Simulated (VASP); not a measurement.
Input of a VASP 6.6.1 run:

INCAR

```
ALGO = Normal
EDIFF = 1E-6
ENCUT = 500
GGA = PS
GGA_COMPAT = False
ISIF = 2
ISMEAR = 0
LASPH = True
LCHARG = False
LREAL = False
LWAVE = False
NBANDS = 14
NELM = 120
PREC = Accurate
SIGMA = 0.05
```

File KPOINTS:

```
k-points
0
Gamma
  4 4 4
```

The input POSCAR:

```
RaSi
1.0
    4.2436112050      0.0000000000      0.0000000000
    0.0000000000      4.2436112050      0.0000000000
    0.0000000000      0.0000000000      4.2436112050
Ra Si
1 1
Direct
    0.0000000000      0.0000000000      0.0000000000
    0.5000000000      0.5000000000      0.5000000000
```

Potentials or basis: VASP PAW PBE potentials, release 64 (Ra_sv, Si).

Command:

```bash
$ cat potpaw_PBE.64/Ra_sv/POTCAR potpaw_PBE.64/Si/POTCAR > POTCAR
$ mpirun -np 1 vasp_std > vasp.out
```

**Question.** What does it give for the pressure?

**Answer.** -3.7 GPa.

**Question.** Estimate the band gap on the k mesh.

**Answer.** Zero (bands 7 and 8 overlap by 2.76 eV).

Caveat: the k points lie up to 0.37 Å⁻¹ apart, too coarse for converged energies and pressures of a metal; the PAW data sets were made with another functional, which shifts forces and pressure a little; spin-orbit coupling is left out, which moves the levels of the heavy elements.

The PBEsol single point behind this (2 atoms in its input) took 10 s of wall time on one MPI rank of Intel Xeon Platinum 8259CL (Skylake/Cascade Lake). The host was shared with other jobs.
